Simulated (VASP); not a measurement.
Here is a VASP 6.6.1 calculation.

The input INCAR:

```
PREC = Accurate
ENCUT = 600
EDIFF = 1E-6
ISMEAR = 0
SIGMA = 0.01
LREAL = False
LASPH = True
NELM = 120
ALGO = Normal
ISIF = 2
LWAVE = False
LCHARG = False
GGA = CA
NBANDS = 28
GGA_COMPAT = False
```

File KPOINTS:

```
Automatic mesh
0
Gamma
  4 4 4
```

File POSCAR:

```
KCaF3
1.0
    4.6263966327      0.0000000000      0.0000000000
    0.0000000000      4.6263966327      0.0000000000
    0.0000000000      0.0000000000      4.6263966327
K Ca F
1 1 3
Direct
    0.5000000000      0.5000000000      0.5000000000
    0.0000000000      0.0000000000      0.0000000000
    0.0000000000      0.5000000000      0.0000000000
    0.0000000000      0.0000000000      0.5000000000
    0.5000000000      0.0000000000      0.0000000000
```

Potentials or basis: VASP PAW LDA potentials, release 64 (K_sv, Ca_sv, F).

Run with:

```console
$ cat potpaw_LDA.64/K_sv/POTCAR potpaw_LDA.64/Ca_sv/POTCAR potpaw_LDA.64/F/POTCAR > POTCAR
$ mpirun -np 1 vasp_std > vasp.out
```

Problem. What does it give for the band gap on the k mesh?

Solution. 5.41 eV (least direct gap 5.61 eV).

Problem. What does it give for the pressure?

Solution. -7.9 GPa.

Caveat: the cell stands under tension. A k mesh can miss the band edges.

Time and hardware: the LDA single point behind this (5 atoms in its input) took 44 s of wall time on one MPI rank of Intel Xeon 8481C. The host was shared with other jobs, which can slow a run.
